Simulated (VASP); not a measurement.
# Zr (P6/mmm) in VASP: a series of runs

The runs below take Zr through single point, with PBE.

Everything below comes from runs of VASP 6.6.1. Logs are shortened: lines on timing, memory, paths and dates and some standing lists are left out, and cuts for length are marked.

### Step 1. The cell of the first run

The structure is hexagonal, space group P6/mmm (No. 191). The conventional cell has a = 5.047 Å, b = 5.047 Å, c = 3.145 Å, α = 90.00°, β = 90.00°, γ = 120.00°. Zr (site symmetry 6/mmm) has 14 Zr at 3.14 to 3.31 Å within 4.1 Å. Within 3.8 Å of Zr (site symmetry -6m2) lie 11 Zr at 2.91 to 3.31 Å.

This isn't the form of Zr at room conditions, which is hcp.

### Step 2. Single point, PBE

Contents of INCAR:

```
PREC = Accurate
ENCUT = 520
EDIFF = 1E-6
ISMEAR = -1
SIGMA = 0.1
LREAL = False
LASPH = True
NELM = 60
ALGO = Normal
ISIF = 2
LWAVE = False
LCHARG = True
GGA = PE
LELF = True
LVHAR = True
NBANDS = 25
```

Contents of KPOINTS:

```
Automatic mesh
0
Gamma
  7 7 10
```

Contents of POSCAR:

```
Zr
1.0
    5.0470108581      0.0000000000      0.0000000000
   -2.5235054290      4.3708396163      0.0000000000
    0.0000000000      0.0000000000      3.1446161840
Zr
3
Direct
    0.0000000000      1.0000000000      1.0000000000
    0.3333333333      0.6666666667      0.5000000000
    0.6666666667      0.3333333333      0.5000000000
```

Potentials or basis: VASP PAW PBE potentials, release 64 (Zr_sv).

Started as:

```sh
$ cat potpaw_PBE.64/Zr_sv/POTCAR > POTCAR
$ mpirun -np 1 vasp_std > vasp.out
```

OUTCAR:

```text
PREC = Accurate
   ENCUT = 520
   EDIFF = 1E-6
   ISMEAR = -1
   LREAL = False
   LASPH = True
   NELM = 60
   ISIF = 2
   GGA = PE

 ion  position               nearest neighbor table
   1  0.000  0.000  0.000-   2 3.31   3 3.31   2 3.31   3 3.31   2 3.31   2 3.31   3 3.31   3 3.31
                             3 3.31   3 3.31   2 3.31   2 3.31
   2  0.333  0.667  0.500-   3 2.91   3 2.91   3 2.91   1 3.31   1 3.31   1 3.31   1 3.31   1 3.31
                             1 3.31
   3  0.667  0.333  0.500-   2 2.91   2 2.91   2 2.91   1 3.31   1 3.31   1 3.31   1 3.31   1 3.31
                             1 3.31

  LATTYP: Found a hexagonal cell.
 ALAT       =     5.0470108581
 C/A-ratio  =     0.6230650721

  Lattice vectors:

 A1 = (   5.0470108581,   0.0000000000,   0.0000000000)
 A2 = (  -2.5235054290,   4.3708396163,   0.0000000000)
 A3 = (   0.0000000000,   0.0000000000,   3.1446161840)

Analysis of symmetry for initial positions (statically):
=====================================================================
 Subroutine PRICEL returns:
 Original cell was already a primitive cell.

 Routine SETGRP: Setting up the symmetry group for a
 hexagonal supercell.

 Subroutine GETGRP returns: Found 24 space group operations
 (whereof 24 operations were pure point group operations)
 out of a pool of 24 trial point group operations.

The static configuration has the point symmetry D_6h.

Analysis of symmetry for dynamics (positions and initial velocities):
=====================================================================
 Subroutine PRICEL returns:
 Original cell was already a primitive cell.

 Routine SETGRP: Setting up the symmetry group for a
 hexagonal supercell.

 Subroutine GETGRP returns: Found 24 space group operations
 (whereof 24 operations were pure point group operations)
 out of a pool of 24 trial point group operations.

The dynamic configuration has the point symmetry D_6h.

 Subroutine INISYM returns: Found 24 space group operations
 (whereof 24 operations are pure point group operations),
 and found     1 'primitive' translations

----------------------------------------------------------------------------------------

                                     Primitive cell

  volume of cell :      69.3692

  direct lattice vectors                    reciprocal lattice vectors
     5.047010858  0.000000000  0.000000000     0.198137081  0.114394497  0.000000000
    -2.523505429  4.370839616  0.000000000     0.000000000  0.228788994  0.000000000
     0.000000000  0.000000000  3.144616184     0.000000000  0.000000000  0.318003833

  length of vectors
     5.047010858  5.047010858  3.144616184     0.228788994  0.228788994  0.318003833

  position of ions in fractional coordinates (direct lattice)
     0.000000000  0.000000000  0.000000000
     0.333333333  0.666666667  0.500000000
     0.666666667  0.333333333  0.500000000

  ion indices of the primitive-cell ions
   primitive index   ion index
                 1           1
                 2           2
                 3           3

----------------------------------------------------------------------------------------

 KPOINTS: Automatic mesh

Automatic generation of k-mesh.
 Grid dimensions read from file:
 generate k-points for:    7    7   10

 Generating k-lattice:

  Cartesian coordinates                     Fractional coordinates (reciprocal lattice)
     0.028305297  0.016342071  0.000000000     0.142857143  0.000000000  0.000000000
     0.000000000  0.032684142  0.000000000     0.000000000  0.142857143  0.000000000
     0.000000000  0.000000000  0.031800383     0.000000000  0.000000000  0.100000000

  Length of vectors
     0.032684142  0.032684142  0.031800383

  Shift w.r.t. Gamma in fractional coordinates (k-lattice)
     0.000000000  0.000000000  0.000000000

 Subroutine IBZKPT returns following result:
 ===========================================

 Found     48 irreducible k-points:

 Following reciprocal coordinates:
            Coordinates               Weight
  0.000000  0.000000  0.000000      1.000000
  0.142857  0.000000  0.000000      6.000000
  0.285714  0.000000  0.000000      6.000000
  0.428571 -0.000000  0.000000      6.000000
  0.142857  0.142857  0.000000      6.000000
  0.285714  0.142857  0.000000     12.000000
[... 16 lines left out ...]
  0.428571  0.142857  0.200000     12.000000
  0.285714  0.285714  0.200000     12.000000
 [... further k-points ...]
   k-points           NKPTS =     48   k-points in BZ     NKDIM =     48   number of bands    NBANDS=     25
   number of dos      NEDOS =    301   number of ions     NIONS =      3
   total plane-waves  NPLWV =  38400
   dimension x,y,z NGX =    40 NGY =   40 NGZ =   24
   dimension x,y,z NGXF=    80 NGYF=   80 NGZF=   48
   ions per type =               3
   NGX,Y,Z   is equivalent  to a cutoff of  13.18, 13.18, 12.69 a.u.
   NGXF,Y,Z  is equivalent  to a cutoff of  26.35, 26.35, 25.38 a.u.
 SYSTEM =  unknown system
   PREC   = accura    normal or accurate (medium, high low for compatibility)
   ISTART =      0    job   : 0-new  1-cont  2-samecut
   ICHARG =      2    charge: 1-file 2-atom 10-const
   ISPIN  =      1    spin polarized calculation?
   LNONCOLLINEAR =      F non collinear calculations
   LSORBIT =      F    spin-orbit coupling
   LASPH  =      T    aspherical Exc in radial PAW
   ENCUT  =  520.0 eV  38.22 Ry    6.18 a.u.   9.38  9.38  5.85*2*pi/ulx,y,z
   NELM   =     60;   NELMIN=  2; NELMDL= -5     # of ELM steps
   EDIFF  = 0.1E-05   stopping-criterion for ELM
   LREAL  =      F    real-space projection
   EDIFFG = 0.1E-04   stopping-criterion for IOM
   NSW    =      0    number of steps for IOM
   IBRION =     -1    ionic relax: 0-MD 1-quasi-New 2-CG
   NFREE  =      0    steps in history (QN), initial steepest desc. (CG)
   ISIF   =      2    stress and relaxation
   ISYM   =      2    0-nonsym 1-usesym 2-fastsym
   POTIM  = 0.5000    time-step for ionic-motion
   TEBEG  =    0.0;   TEEND  =   0.0 temperature during run
   PSTRESS=    0.0 pullay stress
   NELECT =      36.0000    total number of electrons
   NUPDOWN=      -1.0000    fix difference up-down
   EMIN   =  10.00;   EMAX   =-10.00  energy-range for DOS
   EFERMI =   0.00;   METHOD = LEGACY
   ISMEAR =    -1;   SIGMA  =   0.10  broadening in eV -4-tet -1-fermi 0-gaus
   EFERMI_NEDOS =   21; number of points for ismear=-14 and -15
   IALGO  =     38    algorithm
   IMIX   =      4    mixing-type and parameters
     AMIX     =   0.40;   BMIX     =  1.00
     AMIX_MAG =   1.60;   BMIX_MAG =  1.00
  volume/ion in A,a.u.               =      23.12       156.04
  Fermi-wavevector in a.u.,A,eV,Ry     =   1.315589  2.486102 23.548599  1.730773
  Thomas-Fermi vector in A             =   2.445761
   LORBIT       =      0    0 simple, 1 ext, 2 COOP (PROOUT), +10 PAW based schemes
   GGA     = PE    functional components
   LHFCALC =     F    Hartree Fock is set to
   AEXX    =    0.0000 exact exchange contribution
   IVDW    =     0    specifies the selected vdW correction
   LEPSILON=     F    determine dielectric tensor
   LRPA    =     F    only Hartree local field effects (RPA)
 non-spin polarized calculation
  energy-cutoff  :      520.00
  volume of cell :       69.37
 maximum number of plane-waves:      1896
 NGX is ok and might be reduce to    40

 number of electron      36.0000000 magnetization

 Free energy of the ion-electron system (eV)
  ---------------------------------------------------
  ext. energy  EPLUGINS =         0.00000000
  ---------------------------------------------------
  free energy    TOTEN  =       -25.61096291 eV

  energy without entropy =      -25.51561446  energy(sigma->0) =      -25.56328869

 E-fermi :   8.9205     XC(G=0): -11.1112

 val. band max:        8.9051800169   @ k =   0.4286   0.1429   0.2000
 cond. band min:       8.9213914753   @ k =   0.2857   0.2857   0.0000
 fundamental gap:      0.0162114583
 Fermi energy:         8.9204765988

 k-point     1 :       0.0000    0.0000    0.0000
  band No.  band energies     occupation
      1     -39.9203      2.00000
      2     -39.6659      2.00000
      3     -39.4772      2.00000
      4     -18.0575      2.00000
      5     -18.0575      2.00000
      6     -18.0496      2.00000
[... 17 lines left out ...]
     24      11.2146      0.00000
     25      11.2521      0.00000

 k-point     2 :       0.1429    0.0000    0.0000
  band No.  band energies     occupation
      1     -39.9169      2.00000
      2     -39.6606      2.00000
      3     -39.4865      2.00000
      4     -18.1860      2.00000
      5     -18.1526      2.00000
      6     -17.9158      2.00000
[... 17 lines left out ...]
     24      10.7886      0.00000
     25      11.8673      0.00000

 k-point     3 :       0.2857    0.0000    0.0000
  band No.  band energies     occupation
      1     -39.9096      2.00000
      2     -39.6441      2.00000
      3     -39.5114      2.00000
      4     -18.2892      2.00000
      5     -18.1489      2.00000
      6     -17.7999      2.00000
[... 17 lines left out ...]
     24      11.3979      0.00000
     25      12.5564      0.00000

 k-point     4 :       0.4286   -0.0000    0.0000
  band No.  band energies     occupation
      1     -39.9041      2.00000
      2     -39.6217      2.00000
      3     -39.5401      2.00000
      4     -18.3455      2.00000
      5     -18.0468      2.00000
      6     -17.8364      2.00000
[... 17 lines left out ...]
     24      11.7771      0.00000
     25      12.2510      0.00000

 k-point     5 :       0.1429    0.1429    0.0000
  band No.  band energies     occupation
      1     -39.9116      2.00000
      2     -39.6494      2.00000
      3     -39.5038      2.00000
      4     -18.2312      2.00000
      5     -18.2002      2.00000
      6     -17.8397      2.00000
[... 17 lines left out ...]
     24      11.2022      0.00000
     25      12.4722      0.00000

 k-point     6 :       0.2857    0.1429    0.0000
  band No.  band energies     occupation
      1     -39.9054      2.00000
      2     -39.6275      2.00000
      3     -39.5328      2.00000
      4     -18.2845      2.00000
      5     -18.1473      2.00000
      6     -17.8487      2.00000
[... 17 lines left out ...]
     24      11.8764      0.00000
     25      12.0504      0.00000
[... 393 lines left out ...]
 k-point    21 :       0.1429    0.1429    0.2000
  band No.  band energies     occupation
      1     -39.8888      2.00000
      2     -39.6322      2.00000
      3     -39.4844      2.00000
      4     -18.1833      2.00000
      5     -18.1313      2.00000
      6     -17.8680      2.00000
[... 17 lines left out ...]
     24      11.0476      0.00000
     25      12.4789      0.00000

 k-point    22 :       0.2857    0.1429    0.2000
  band No.  band energies     occupation
      1     -39.8846      2.00000
      2     -39.6083      2.00000
      3     -39.5132      2.00000
      4     -18.2280      2.00000
      5     -18.1052      2.00000
      6     -17.9058      2.00000
[... 17 lines left out ...]
     24      11.6437      0.00000
     25      12.0735      0.00000

 k-point    23 :       0.4286    0.1429    0.2000
  band No.  band energies     occupation
      1     -39.8829      2.00000
      2     -39.5897      2.00000
      3     -39.5339      2.00000
      4     -18.2461      2.00000
      5     -18.0209      2.00000
      6     -18.0027      2.00000
[... 17 lines left out ...]
     24      11.9191      0.00000
     25      12.3466      0.00000

 k-point    24 :       0.2857    0.2857    0.2000
  band No.  band energies     occupation
      1     -39.8826      2.00000
      2     -39.5809      2.00000
      3     -39.5431      2.00000
      4     -18.1970      2.00000
      5     -18.0869      2.00000
      6     -18.0069      2.00000
[... 17 lines left out ...]
     24      12.0735      0.00000
     25      12.3016      0.00000

 [... further k-points ...]

------------------------ aborting loop because EDIFF is reached ----------------------------------------

  FORCE on cell =-STRESS in cart. coord.  units (eV):
  Direction    XX          YY          ZZ          XY          YZ          ZX
  --------------------------------------------------------------------------------------
  -------------------------------------------------------------------------------------
  Total        0.0165925      0.0165925      0.0133694      0.0000000      0.0000000     -0.0000000
  in kB        0.3832255      0.3832255      0.3087847      0.0000000      0.0000000     -0.0000000
  external PRESSURE =       0.3584119 kB  Pullay stress =       0.0000000 kB

 VOLUME and BASIS-vectors are now :
 -----------------------------------------------------------------------------
  energy-cutoff  :      520.00
  volume of cell :       69.37
      direct lattice vectors                 reciprocal lattice vectors
     5.047010858  0.000000000  0.000000000     0.198137081  0.114394497  0.000000000
    -2.523505429  4.370839616  0.000000000     0.000000000  0.228788994  0.000000000
     0.000000000  0.000000000  3.144616184     0.000000000  0.000000000  0.318003833

 POSITION                                       TOTAL-FORCE (eV/Angst)
 -----------------------------------------------------------------------------------
      0.00000      0.00000      0.00000         0.000000      0.000000     -0.000000
     -0.00000      2.91389      1.57231         0.000000      0.000000      0.000000
      2.52351      1.45695      1.57231        -0.000000     -0.000000     -0.000000
 -----------------------------------------------------------------------------------
    total drift:                                0.000000      0.000000      0.000000

  FREE ENERGIE OF THE ION-ELECTRON SYSTEM (eV)
  ---------------------------------------------------
  free  energy   TOTEN  =       -25.6109629076 eV

  energy  without entropy=      -25.5156144640  energy(sigma->0) =      -25.56328869
```

Wall time 62 s (1 thread of Intel Xeon 8481C, shared host); peak memory 0.22 GiB.

Results:

- Free energy: -25.6110 eV
- Pressure: 0.0 GPa
- Band gap on the k mesh: zero (bands 18 and 19 overlap by 0.44 eV)

(Continued in part 2 of 2.)

The gap in the log of VASP goes by the Fermi energy; the results here count the filled bands.